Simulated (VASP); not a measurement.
# Bi (Fm-3m) in VASP: single point with PBE

Aim: the single point of Bi with PBE.

All numbers are computed with VASP 6.6.1; they aren't measurements. Logs are shortened: lines on timing, memory, paths and dates and some standing lists are left out, and cuts for length are marked.

## 1. The cell of the first run

It takes space group Fm-3m (No. 225, cubic). Conventional cell: a = 4.218 Å, b = 4.218 Å, c = 4.218 Å, α = 90.00°, β = 90.00°, γ = 90.00°. Bi (site symmetry m-3m) has 12 Bi at 2.98 Å within 3.9 Å.

This isn't the form of Bi at room conditions, which is rhombohedral.

## 2. Single point, PBE (18.76 Å³/atom)

The input, INCAR:

```
PREC = Accurate
ENCUT = 500
EDIFF = 1E-6
ISMEAR = -1
SIGMA = 0.08
LREAL = F
LASPH = T
NELM = 120
ALGO = Normal
ISIF = 2
LWAVE = F
LCHARG = T
GGA = PE
LELF = T
LVHAR = T
NBANDS = 14
GGA_COMPAT = F
```

The input, KPOINTS:

```
Automatic mesh
0
Gamma
  16 16 16
```

The input, POSCAR:

```
Bi
1.0
    0.0000000000      2.1091311128      2.1091311128
    2.1091311128      0.0000000000      2.1091311128
    2.1091311128      2.1091311128      0.0000000000
Bi
1
Direct
    0.0000000000      0.0000000000      0.0000000000
```

Potentials or basis: VASP PAW PBE potentials, release 64 (Bi_d).

Started as:

```console
$ cat potpaw_PBE.64/Bi_d/POTCAR > POTCAR
$ mpirun -np 1 vasp_std > vasp.out
```

OUTCAR:

```text
PREC = Accurate
   ENCUT = 500
   EDIFF = 1E-6
   ISMEAR = -1
   LREAL = F
   LASPH = T
   NELM = 120
   ISIF = 2
   GGA = PE

 ion  position               nearest neighbor table
   1  0.000  0.000  0.000-

  LATTYP: Found a face centered cubic cell.
 ALAT       =     4.2182622256

  Lattice vectors:

 A1 = (   0.0000000000,   2.1091311128,   2.1091311128)
 A2 = (   2.1091311128,   0.0000000000,   2.1091311128)
 A3 = (   2.1091311128,   2.1091311128,   0.0000000000)

Analysis of symmetry for initial positions (statically):
=====================================================================
 Subroutine PRICEL returns:
 Original cell was already a primitive cell.

 Routine SETGRP: Setting up the symmetry group for a
 face centered cubic supercell.

 Subroutine GETGRP returns: Found 48 space group operations
 (whereof 48 operations were pure point group operations)
 out of a pool of 48 trial point group operations.

The static configuration has the point symmetry O_h .

Analysis of symmetry for dynamics (positions and initial velocities):
=====================================================================
 Subroutine PRICEL returns:
 Original cell was already a primitive cell.

 Routine SETGRP: Setting up the symmetry group for a
 face centered cubic supercell.

 Subroutine GETGRP returns: Found 48 space group operations
 (whereof 48 operations were pure point group operations)
 out of a pool of 48 trial point group operations.

The dynamic configuration has the point symmetry O_h .

 Subroutine INISYM returns: Found 48 space group operations
 (whereof 48 operations are pure point group operations),
 and found     1 'primitive' translations

----------------------------------------------------------------------------------------

                                     Primitive cell

  volume of cell :      18.7647

  direct lattice vectors                    reciprocal lattice vectors
     0.000000000  2.109131113  2.109131113    -0.237064447  0.237064447  0.237064447
     2.109131113  0.000000000  2.109131113     0.237064447 -0.237064447  0.237064447
     2.109131113  2.109131113  0.000000000     0.237064447  0.237064447 -0.237064447

  length of vectors
     2.982761825  2.982761825  2.982761825     0.410607666  0.410607666  0.410607666

  position of ions in fractional coordinates (direct lattice)
     0.000000000  0.000000000  0.000000000

  ion indices of the primitive-cell ions
   primitive index   ion index
                 1           1

----------------------------------------------------------------------------------------

 KPOINTS: Automatic mesh

Automatic generation of k-mesh.
 Grid dimensions read from file:
 generate k-points for:   16   16   16

 Generating k-lattice:

  Cartesian coordinates                     Fractional coordinates (reciprocal lattice)
    -0.014816528  0.014816528  0.014816528     0.062500000  0.000000000  0.000000000
     0.014816528 -0.014816528  0.014816528     0.000000000  0.062500000  0.000000000
     0.014816528  0.014816528 -0.014816528     0.000000000  0.000000000  0.062500000

  Length of vectors
     0.025662979  0.025662979  0.025662979

  Shift w.r.t. Gamma in fractional coordinates (k-lattice)
     0.000000000  0.000000000  0.000000000

 Subroutine IBZKPT returns following result:
 ===========================================

 Found    145 irreducible k-points:

 Following reciprocal coordinates:
            Coordinates               Weight
  0.000000  0.000000  0.000000      1.000000
  0.062500  0.000000  0.000000      8.000000
  0.125000  0.000000  0.000000      8.000000
  0.187500  0.000000  0.000000      8.000000
  0.250000  0.000000  0.000000      8.000000
  0.312500  0.000000  0.000000      8.000000
[... 16 lines left out ...]
 -0.125000  0.062500  0.000000     24.000000
 -0.062500  0.062500  0.000000     12.000000
 [... further k-points ...]
   k-points           NKPTS =    145   k-points in BZ     NKDIM =    145   number of bands    NBANDS=     14
   number of dos      NEDOS =    301   number of ions     NIONS =      1
   total plane-waves  NPLWV =  13824
   dimension x,y,z NGX =    24 NGY =   24 NGZ =   24
   dimension x,y,z NGXF=    48 NGYF=   48 NGZF=   48
   ions per type =               1
   NGX,Y,Z   is equivalent  to a cutoff of  13.38, 13.38, 13.38 a.u.
   NGXF,Y,Z  is equivalent  to a cutoff of  26.75, 26.75, 26.75 a.u.
 SYSTEM =  unknown system
   PREC   = accura    normal or accurate (medium, high low for compatibility)
   ISTART =      0    job   : 0-new  1-cont  2-samecut
   ICHARG =      2    charge: 1-file 2-atom 10-const
   ISPIN  =      1    spin polarized calculation?
   LNONCOLLINEAR =      F non collinear calculations
   LSORBIT =      F    spin-orbit coupling
   LASPH  =      T    aspherical Exc in radial PAW
   ENCUT  =  500.0 eV  36.75 Ry    6.06 a.u.   5.44  5.44  5.44*2*pi/ulx,y,z
   NELM   =    120;   NELMIN=  2; NELMDL= -5     # of ELM steps
   EDIFF  = 0.1E-05   stopping-criterion for ELM
   LREAL  =      F    real-space projection
   EDIFFG = 0.1E-04   stopping-criterion for IOM
   NSW    =      0    number of steps for IOM
   IBRION =     -1    ionic relax: 0-MD 1-quasi-New 2-CG
   NFREE  =      0    steps in history (QN), initial steepest desc. (CG)
   ISIF   =      2    stress and relaxation
   ISYM   =      2    0-nonsym 1-usesym 2-fastsym
   POTIM  = 0.5000    time-step for ionic-motion
   TEBEG  =    0.0;   TEEND  =   0.0 temperature during run
   PSTRESS=    0.0 pullay stress
   NELECT =      15.0000    total number of electrons
   NUPDOWN=      -1.0000    fix difference up-down
   EMIN   =  10.00;   EMAX   =-10.00  energy-range for DOS
   EFERMI =   0.00;   METHOD = LEGACY
   ISMEAR =    -1;   SIGMA  =   0.08  broadening in eV -4-tet -1-fermi 0-gaus
   EFERMI_NEDOS =   21; number of points for ismear=-14 and -15
   IALGO  =     38    algorithm
   IMIX   =      4    mixing-type and parameters
     AMIX     =   0.40;   BMIX     =  1.00
     AMIX_MAG =   1.60;   BMIX_MAG =  1.00
  volume/ion in A,a.u.               =      18.76       126.63
  Fermi-wavevector in a.u.,A,eV,Ry     =   1.519352  2.871159 31.408095  2.308430
  Thomas-Fermi vector in A             =   2.628349
   LORBIT       =      0    0 simple, 1 ext, 2 COOP (PROOUT), +10 PAW based schemes
   GGA     = PE    functional components
   LHFCALC =     F    Hartree Fock is set to
   AEXX    =    0.0000 exact exchange contribution
   IVDW    =     0    specifies the selected vdW correction
   LEPSILON=     F    determine dielectric tensor
   LRPA    =     F    only Hartree local field effects (RPA)
 non-spin polarized calculation
  energy-cutoff  :      500.00
  volume of cell :       18.76
 maximum number of plane-waves:       531
 NGX is ok and might be reduce to    24

 number of electron      15.0000001 magnetization

 Free energy of the ion-electron system (eV)
  ---------------------------------------------------
  ext. energy  EPLUGINS =         0.00000000
  ---------------------------------------------------
  free energy    TOTEN  =        -1.42045181 eV

  energy without entropy =       -1.40844349  energy(sigma->0) =       -1.41444765

 E-fermi :  16.1310     XC(G=0): -12.9558

 val. band max:       16.0808164621   @ k =  -0.3750   0.1875   0.0000
 cond. band min:      16.1354333842   @ k =   0.4375   0.3125   0.0625
 fundamental gap:      0.0546169221
 Fermi energy:        16.1309553877

 k-point     1 :       0.0000    0.0000    0.0000
  band No.  band energies     occupation
      1      -7.9581      2.00000
      2      -7.9581      2.00000
      3      -7.9581      2.00000
      4      -7.5875      2.00000
      5      -7.5875      2.00000
      6      -2.4541      2.00000
      7      24.0454      0.00000
      8      24.8071      0.00000
      9      24.8071      0.00000
     10      24.8071      0.00000
     11      30.3735      0.00000
     12      30.3735      0.00000
     13      30.3735      0.00000
     14      31.1296      0.00000

 k-point     2 :       0.0625    0.0000    0.0000
  band No.  band energies     occupation
      1      -7.9599      2.00000
      2      -7.9437      2.00000
      3      -7.9437      2.00000
      4      -7.5891      2.00000
      5      -7.5891      2.00000
      6      -2.3389      2.00000
      7      23.3064      0.00000
      8      24.2188      0.00000
      9      24.7015      0.00000
     10      24.7015      0.00000
     11      30.3208      0.00000
     12      30.4442      0.00000
     13      30.4442      0.00000
     14      31.9203      0.00000

 k-point     3 :       0.1250    0.0000    0.0000
  band No.  band energies     occupation
      1      -7.9675      2.00000
      2      -7.9084      2.00000
      3      -7.9084      2.00000
      4      -7.5884      2.00000
      5      -7.5884      2.00000
      6      -1.9903      2.00000
      7      20.7389      0.00000
      8      24.2860      0.00000
      9      24.3997      0.00000
     10      24.3997      0.00000
     11      29.5980      0.00000
     12      30.3942      0.00000
     13      30.3942      0.00000
     14      31.7853      0.00000
[... 324 lines left out ...]
 k-point    23 :      -0.1250    0.0625    0.0000
  band No.  band energies     occupation
      1      -7.9778      2.00000
      2      -7.8870      2.00000
      3      -7.8766      2.00000
      4      -7.6192      2.00000
      5      -7.5541      2.00000
      6      -1.7169      2.00000
      7      19.8536      0.00000
      8      22.0790      0.00000
      9      24.9811      0.00000
     10      25.2906      0.00000
     11      28.4645      0.00000
     12      29.7073      0.00000
     13      30.6767      0.00000
     14      31.5816      0.00000

 k-point    24 :      -0.0625    0.0625    0.0000
  band No.  band energies     occupation
      1      -7.9685      2.00000
      2      -7.9263      2.00000
      3      -7.9119      2.00000
      4      -7.6065      2.00000
      5      -7.5755      2.00000
      6      -2.1460      2.00000
      7      22.4208      0.00000
      8      22.8081      0.00000
      9      24.6760      0.00000
     10      25.1647      0.00000
     11      29.4794      0.00000
     12      30.3705      0.00000
     13      30.8065      0.00000
     14      31.2771      0.00000

 [... further k-points ...]
[... 5 lines left out ...]
  --------------------------------------------------------------------------------------
  -------------------------------------------------------------------------------------
  Total       10.8194581     10.8194581     10.8194581      0.0000000     -0.0000000      0.0000000
  in kB      923.7944780    923.7944780    923.7944780      0.0000000     -0.0000000      0.0000000
  external PRESSURE =     923.7944780 kB  Pullay stress =       0.0000000 kB

 VOLUME and BASIS-vectors are now :
 -----------------------------------------------------------------------------
  energy-cutoff  :      500.00
  volume of cell :       18.76
      direct lattice vectors                 reciprocal lattice vectors
     0.000000000  2.109131113  2.109131113    -0.237064447  0.237064447  0.237064447
     2.109131113  0.000000000  2.109131113     0.237064447 -0.237064447  0.237064447
     2.109131113  2.109131113  0.000000000     0.237064447  0.237064447 -0.237064447

 POSITION                                       TOTAL-FORCE (eV/Angst)
 -----------------------------------------------------------------------------------
      0.00000      0.00000      0.00000         0.000000      0.000000      0.000000
 -----------------------------------------------------------------------------------
    total drift:                                0.000000      0.000000      0.000000

  FREE ENERGIE OF THE ION-ELECTRON SYSTEM (eV)
  ---------------------------------------------------
  free  energy   TOTEN  =        -1.4204518074 eV

  energy  without entropy=       -1.4084434942  energy(sigma->0) =       -1.41444765
```

Run time: 20 s. Hardware: 1 thread of Intel Xeon (Emerald Rapids), shared host; peak memory 0.16 GiB.

What came out:

```
Free energy            : -1.4205 eV
Pressure               : 92.4 GPa
Band gap on the k mesh : zero (an odd number of electrons rules out a gap without spin polarisation)
```

Caveat: the cell stands under pressure; spin-orbit coupling is left out, which moves the levels of the heavy elements.

The gap in the log of VASP goes by the Fermi energy; the results here count the filled bands.